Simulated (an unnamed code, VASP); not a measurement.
# AlP in VASP and in the unnamed code

The input POSCAR:

```
AlP
1.0
    0.0000000000      2.6886644034      2.6886644034
    2.6886644034      0.0000000000      2.6886644034
    2.6886644034      2.6886644034      0.0000000000
P Al
1 1
Direct
    0.7500000000      0.7500000000      0.7500000000
    0.0000000000      0.0000000000      0.0000000000
```

The input INCAR.step1:

```
SYSTEM = AlP
  ALGO = Normal
  EDIFF = 1E-5
  ENCUT = 550
  GGA = PE
  GGA_COMPAT = .FALSE.
  ISMEAR = -1
  LASPH = .TRUE.
  LCHARG = .FALSE.
  LREAL = .FALSE.
  LWAVE = .TRUE.
  NBANDS = 11
  NELM = 120
  PREC = Accurate
  SIGMA = 0.05
```

Contents of INCAR.step2:

```
SYSTEM = AlP
  ALGO = Normal
  EDIFF = 1E-6
  ENCUT = 550
  GGA_COMPAT = .FALSE.
  ISIF = 2
  ISMEAR = -1
  ISTART = 1
  LASPH = .TRUE.
  LCHARG = .FALSE.
  LMIXTAU = .TRUE.
  LREAL = .FALSE.
  LWAVE = .FALSE.
  METAGGA = R2SCAN
  NBANDS = 11
  NELM = 120
  PREC = Accurate
  SIGMA = 0.05
```

The input KPOINTS:

```
k-points
0
G
  8 8 8
  0 0 0
```

The input input.yaml:

```yaml
crystal:
  lattice:
    - [0.0, 2.6886644034, 2.6886644034]
    - [2.6886644034, 0.0, 2.6886644034]
    - [2.6886644034, 2.6886644034, 0.0]
  atoms:
    - { symbol: P, position: [0.75, 0.75, 0.75] }
    - { symbol: Al, position: [0.0, 0.0, 0.0] }
hamiltonian:
  xc: r2scan
  pseudopotentials: { kind: paw }
kpoints:
  mp_grid: { grid: [8, 8, 8] }
scf:
  occupations: { method: fermi_dirac, width: 0.05 }
output:
  forces: true
  stress: true
  eigenvalues: true
```

Alike in both runs: task single point; functional r2SCAN; k mesh 8 × 8 × 8; occupations fermi-dirac, width 0.05 eV; no spin polarisation.

```csv
,VASP,unnamed code
version,VASP 6.6.1,unnamed code
potentials or method,"VASP PAW PBE potentials, release 64 (P, Al)",unnamed-code PAW
plane-wave cutoff (eV),550,500
valence electrons in the cell,8,8
```

```tsv
	VASP	unnamed code	unnamed code less VASP
gap on the k mesh at the Fermi level (eV)	1.82	1.82	-0.001
least direct gap on the mesh (eV)	4.10	4.10	+0.006
pressure (GPa)	5.3	5.7	+0.35
```

VASP's potentials were made for PBE, not for r2SCAN.

Run times:

|  | VASP | unnamed code |
| --- | --- | --- |
| wall time | not given | 2.5 s |
| run on | 1 core | 2 threads |
| processor | Intel Xeon 8259CL | AMD EPYC 7R43 (Zen 3) |
| launch command | `mpirun -np 1 vasp_std > vasp.out` | `dft run input.yaml --threads 2 --pin off --max-ram 5632MiB --backend cpu --events-out ev --progress --plain --runs-dir out` |

Each run was timed once on a host shared with other jobs, which can slow it. A time includes anything else that the run computed. The unnamed code was a development build.
